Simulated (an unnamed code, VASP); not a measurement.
Two plane-wave programs on Sn3SbSe

```
Sn Sb Se
1.0
     5.01710    0.00000    0.00000
     0.00000    5.01710    0.00000
     0.00000    0.00000    5.01710
Sn Sb Se
3 1 1
Direct
  0.00000 0.50000 0.50000
  0.50000 0.00000 0.50000
  0.50000 0.50000 0.00000
  0.50000 0.50000 0.50000
  0.00000 0.00000 0.00000
```

Change from the starting cell: species swapped into the KCdF3 type (Pm-3m, No. 221).

Alike in both runs: task relaxation of cell and atoms; functional PBE; k mesh 4 × 4 × 4; occupations gaussian, width 0.1 eV; no spin polarisation.

|  | VASP | unnamed code |
| --- | --- | --- |
| version | VASP 6.6.1 | unnamed code |
| potentials or method | VASP PAW PBE potentials, release 64 (Sn_d, Sb, Se), cutoff 600 eV | scalar-relativistic, plane waves, PAW |
| valence electrons in the cell | 53 | 73 |

The unnamed code gave:

| Item | Value |
| --- | --- |
| gap on the k mesh at the Fermi level, each at its own relaxed structure (eV) | none |
| relaxed volume (Å³/atom) | 37.07 |
| relaxed cell length with the largest relative difference (Å) | 5.702 |

Which values does VASP return?

gap on the k mesh at the Fermi level, each at its own relaxed structure (eV): none; relaxed volume (Å³/atom): 36.99; relaxed cell length with the largest relative difference (Å): 5.697.

A gap of «none» marks a metal or a gap that the smearing closes. VASP's potentials hold 53 valence electrons a cell and the unnamed code's 73, so a difference there can come from the potentials and not from the codes.

Neither program's run includes spin-orbit coupling. Noted on VASP's run: the volume moved by over 15 %.

How long it took:

- unnamed code: 35 s of wall time on 1 thread of an Arm Neoverse V2, started by `dft run input.yaml --threads 1 --pin off --max-ram 2560MiB --backend cpu --events-out ev --progress --plain --runs-dir out`.

Each run was timed once on a shared host, so it is rough. The unnamed code's time covers its whole relaxation, of 8 steps. The unnamed code was a development build.
